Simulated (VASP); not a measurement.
A run of VASP 6.6.1:

INCAR

```
ALGO = Normal
EDIFF = 1E-6
ENCUT = 520
GGA = PE
ISIF = 2
ISMEAR = 0
ISPIN = 2
LASPH = T
LCHARG = F
LMAXMIX = 4
LORBIT = 11
LREAL = F
LWAVE = F
MAGMOM = 2 -1 -1 1 0 0 0 0 0 0 0 0
NBANDS = 68
NELM = 150
PREC = Accurate
SIGMA = 0.1
```

KPOINTS

```
k-points
0
Gamma
  6 6 1
```

Contents of POSCAR:

```
VMo3S8
1.0
    3.2823803700      0.0000000000      0.0000000000
   -1.6411901800      2.8426247900      0.0000000000
    0.0000000000      0.0000000000     27.5121415500
V Mo S
1 3 8
Direct
    0.6666666700      0.3333333300      0.5000000000
    0.6666666700      0.3333333300      0.0000000000
    0.3333333300      0.6666666700      0.2500000000
    0.3333333300      0.6666666700      0.7500000000
    0.6666666700      0.3333333300      0.1915409900
    0.6666666700      0.3333333300      0.6915409900
    0.3333333300      0.6666666700      0.0584590100
    0.3333333300      0.6666666700      0.5584590100
    0.6666666700      0.3333333300      0.3084590100
    0.6666666700      0.3333333300      0.8084590100
    0.3333333300      0.6666666700      0.9415409900
    0.3333333300      0.6666666700      0.4415409900
```

Potentials or basis: VASP PAW PBE potentials, release 64 (V_sv, Mo_sv, S).

Run with:

```console
$ cat potpaw_PBE.64/V_sv/POTCAR potpaw_PBE.64/Mo_sv/POTCAR potpaw_PBE.64/S/POTCAR > POTCAR
$ mpirun -np 1 vasp_std > vasp.out
```

Hardware: 1 thread of Intel(R) Xeon(R) Processor (Emerald Rapids) (shared host).

Task: How long does it take, and how much memory?

Result: It took 10 min on 1 thread of Intel(R) Xeon(R) Processor (Emerald Rapids) (shared host), peak memory 0.54 GiB. Counts: scf iterations 33, k points 7.
